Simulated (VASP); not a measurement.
Write the native input for VASP 6.6.1 that does the following.

* Task: single point
* Functional: PBE
* Potentials or basis: VASP PAW PBE potentials, release 64 (Os, Cl, Br)
* Cutoff: 520 eV
* k mesh: 12 × 12 × 1
* Occupations: gaussian, width 0.01 eV
* Spin: no spin polarisation
* Dipole correction: yes
* Further INCAR settings: ALGO = Normal; EDIFF = 1e-06; NBANDS = 18

The structure of OsBrCl lies in POSCAR:

```
OsBrCl
1.0
    3.5406920211      0.0000000000      0.0000000000
   -1.7703460106      3.0663292372      0.0000000000
    0.0000000000      0.0000000000     30.3612913624
Os Cl Br
1 1 1
Direct
    0.3333333333      0.6666666667      0.2897904375
    0.6666666667      0.3333333333      0.3504258588
    0.6666666667      0.3333333333      0.2490739410
```

One way to write it, as run:

INCAR

```
SYSTEM = OsBrCl
PREC = Accurate
ENCUT = 520
EDIFF = 1E-6
ISMEAR = 0
SIGMA = 0.01
LREAL = .FALSE.
LASPH = .TRUE.
NELM = 100
ALGO = Normal
ISIF = 2
LWAVE = .FALSE.
LCHARG = .FALSE.
LDIPOL = .TRUE.
IDIPOL = 3
DIPOL = 0.5 0.5 0.296
GGA = PE
NBANDS = 18
```

KPOINTS

```
regular mesh
0
G
  12 12 1
  0 0 0
```

Potentials or basis: VASP PAW PBE potentials, release 64 (Os, Cl, Br).

Launch:

```console
$ cat potpaw_PBE.64/Os/POTCAR potpaw_PBE.64/Cl/POTCAR potpaw_PBE.64/Br/POTCAR > POTCAR
$ mpirun -np 1 vasp_std > vasp.out
```

It gave:

```json
{
  "Largest force": "0.172 eV/Å",
  "Band gap on the k mesh": "0.35 eV (least direct gap 0.82 eV)"
}
```

Caveat: spin-orbit coupling is left out, which moves the levels of the heavy elements.

Wall time 3.1 min on 1 thread of Intel(R) Xeon(R) Platinum 8259CL CPU @ 2.50GHz (Skylake/Cascade Lake), with other jobs on the host, peak memory 0.52 GiB.
